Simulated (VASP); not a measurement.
Here is a VASP 6.6.1 calculation.

Contents of INCAR:

```
SYSTEM = LiPb
ALGO = Normal
EDIFF = 1E-6
ENCUT = 520
GGA = CA
ISIF = 2
ISMEAR = -1
LASPH = .True.
LCHARG = .False.
LREAL = .False.
LWAVE = .False.
NBANDS = 16
NELM = 100
PREC = Accurate
SIGMA = 0.15
```

Contents of KPOINTS:

```
k-points
0
Gamma
  12 12 12
  0 0 0
```

Contents of POSCAR:

```
LiPb
1.0
    2.4506152354      1.4148633658      2.0009949916
   -2.4506152354      1.4148633658      2.0009949916
    0.0000000000     -2.8297267318      2.0009949916
Li Pb
1 1
Direct
    0.5000000000      0.5000000000      0.5000000000
    0.0000000000      0.0000000000      0.0000000000
```

Potentials or basis: VASP PAW LDA potentials, release 64 (Li_sv, Pb_d).

The run is started by

```bash
$ cat potpaw_LDA.64/Li_sv/POTCAR potpaw_LDA.64/Pb_d/POTCAR > POTCAR
$ mpirun -np 1 vasp_std > vasp.out
```

(1) Predict the band gap on the k mesh.

## Answers

(1) zero (an odd number of electrons rules out a gap without spin polarisation).

Caveat: spin-orbit coupling is left out, which moves the levels of the heavy elements.

Run time: the LDA single point behind this (2 atoms in its input) took 48 s of wall time on one MPI rank of Intel Xeon Platinum 8488C (Sapphire Rapids). The host was shared with other jobs.
